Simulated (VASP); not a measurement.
Set up this calculation in VASP 6.6.1, as the native input.

```
Task                   : single point
Functional             : PBE
Potentials or basis    : VASP PAW PBE potentials, release 64 (Mg, Ge_d, N)
Cutoff                 : 600 eV
k mesh                 : 5 × 5 × 2
Occupations            : gaussian, width 0.2 eV
Spin                   : no spin polarisation
Dipole correction      : no
Further INCAR settings : ALGO = Normal; EDIFF = 1e-06; NBANDS = 26
```

The structure of Mg2GeN3 lies in POSCAR:

```
Mg2GeN3
1.0
    3.7838274388     -0.0000000031      0.0000000000
   -1.8919137167      3.2768906870      0.0000000000
    0.0000000000      0.0000000000      9.0197509082
Mg Ge N
2 1 3
Direct
    0.0000000000      0.0000000000      0.2909768297
    0.0000000000      0.0000000000      0.7090231703
    0.0000000000      0.0000000000      0.0000000000
    0.3333333333      0.6666666667      0.0000000000
    0.6666666667      0.3333333333      0.0000000000
    0.0000000000      0.0000000000      0.5000000000
```

The cell was generated, and may not be a known phase.

These files were run (other wordings do the same):

INCAR

```
SYSTEM = Mg2GeN3
PREC = Accurate ; ENCUT = 600
EDIFF = 1E-6 ; ISMEAR = 0
SIGMA = 0.2 ; LREAL = .False.
LASPH = .True. ; NELM = 120
ALGO = Normal ; ISIF = 2
LWAVE = .False. ; LCHARG = .False.
GGA = PE ; NBANDS = 26
GGA_COMPAT = .False.
```

KPOINTS

```
regular mesh
0
Gamma
  5 5 2
  0 0 0
```

Potentials or basis: VASP PAW PBE potentials, release 64 (Mg, Ge_d, N).

Run with:

```sh
$ cat potpaw_PBE.64/Mg/POTCAR potpaw_PBE.64/Ge_d/POTCAR potpaw_PBE.64/N/POTCAR > POTCAR
$ mpirun -np 1 vasp_std > vasp.out
```

It gave:

```json
{
  "Pressure": "0.1 GPa",
  "Largest force": "0.029 eV/Å",
  "Band gap on the k mesh": "zero (an odd number of electrons rules out a gap without spin polarisation)"
}
```

Caveat: the k points lie up to 0.38 Å⁻¹ apart, too coarse for converged energies and pressures of a metal; an odd number of electrons without spin polarisation forces a metal; a magnetic or distorted state may lie lower.

Run time: 34 s on 1 thread of Intel(R) Xeon(R) Processor (Emerald Rapids), with other jobs on the host, peak memory 0.26 GiB.
